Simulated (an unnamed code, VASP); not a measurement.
# PdF: VASP beside the unnamed code

```
Pd F
1.0
     2.29397    0.00000    0.00000
     0.00000    2.29397    0.00000
     0.00000    0.00000    2.29397
Pd F
1 1
Direct
  0.00000 0.00000 0.00000
  0.50000 0.50000 0.50000
```

Change from the starting cell: volume scaled by 0.5, LAPW.

Alike in both runs: task single point; functional PBEsol; k mesh 14 × 14 × 14; occupations fermi-dirac, width 0.05 eV; no spin polarisation.

```csv
,VASP,unnamed code
version,VASP 6.6.1,unnamed code
potentials or method,"VASP PAW PBE potentials, release 64 (Pd, F), cutoff 600 eV","all-electron LAPW, scalar-relativistic"
```

|  | VASP | unnamed code | unnamed code less VASP |
| --- | --- | --- | --- |
| pressure (GPa) | 512.4 | 501.6 | -10.85 |

VASP's potentials were made for PBE, not for PBEsol. Both programs put the cell under a high pressure, so it lies far from rest at this level. The unnamed code ran all-electron here, and VASP with PAW potentials.

Noted on VASP's run: the cell as given lies far from equilibrium.

Cost of the runs:

- unnamed code: 28 s of wall time on 1 thread of an Arm Neoverse V1, started by `dft run input.yaml --threads 1 --pin off --max-ram 2048MiB --backend cpu --events-out ev --progress --plain --runs-dir out`.

Each run was timed once on a host shared with other jobs, which can slow it. A time includes anything else that the run computed. The unnamed code was a development build. These times show the scale of the cost.
